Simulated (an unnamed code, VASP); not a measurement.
**Bi2Te3: VASP beside the unnamed code**

```
Bi Te
1.0
     2.07868    1.14254   10.13108
    -2.30732    1.18640   10.17494
    -0.07633   -2.63392   10.19099
Bi Te
2 3
Cartesian
  -0.1220 -0.1220 12.1988
  -0.1830 -0.1830 18.2982
  0.0000 0.0000 0.0000
  -0.0639 -0.0639 6.3891
  -0.2411 -0.2411 24.1079
```

Change from the starting cell: equal xy, yz and zx shear strains of -2 %.

Alike in both runs: task single point; functional PBE; k mesh 7 × 7 × 7; occupations fermi-dirac, width 0.08 eV; no spin polarisation.

```csv
,VASP,unnamed code
version,VASP 6.6.1,unnamed code
potentials or method,"VASP PAW PBE potentials, release 64 (Bi_d, Te), cutoff 520 eV","all-electron LAPW, scalar-relativistic"
```

```tsv
	VASP	unnamed code	unnamed code less VASP
pressure (GPa)	1.9	2.0	+0.03
traceless stress, the component that is largest in VASP (GPa)	1.13	1.13	0.000
rms of the force components (eV/Å)	0.062	0.063	+0.0012
```

Atom by atom the forces differ by 0.005 eV/Å (rms over components). The unnamed code ran all-electron here, and VASP with PAW potentials.

Neither program's run includes spin-orbit coupling.

Time and hardware:

|  | VASP | unnamed code |
| --- | --- | --- |
| wall time | not given | 277 s |
| run on | 1 core | 2 threads |
| processor | virtual AMD Turin | Arm Neoverse V1 |
| launch command | `mpirun -np 1 vasp_std > vasp.out` | `dft run input.yaml --threads 2 --pin off --max-ram 6144MiB --backend cpu --events-out ev --progress --plain --runs-dir out` |

Each run was timed once on a host shared with other jobs, which can slow it. A run may also have computed things that aren't shown. The unnamed code was a development build.
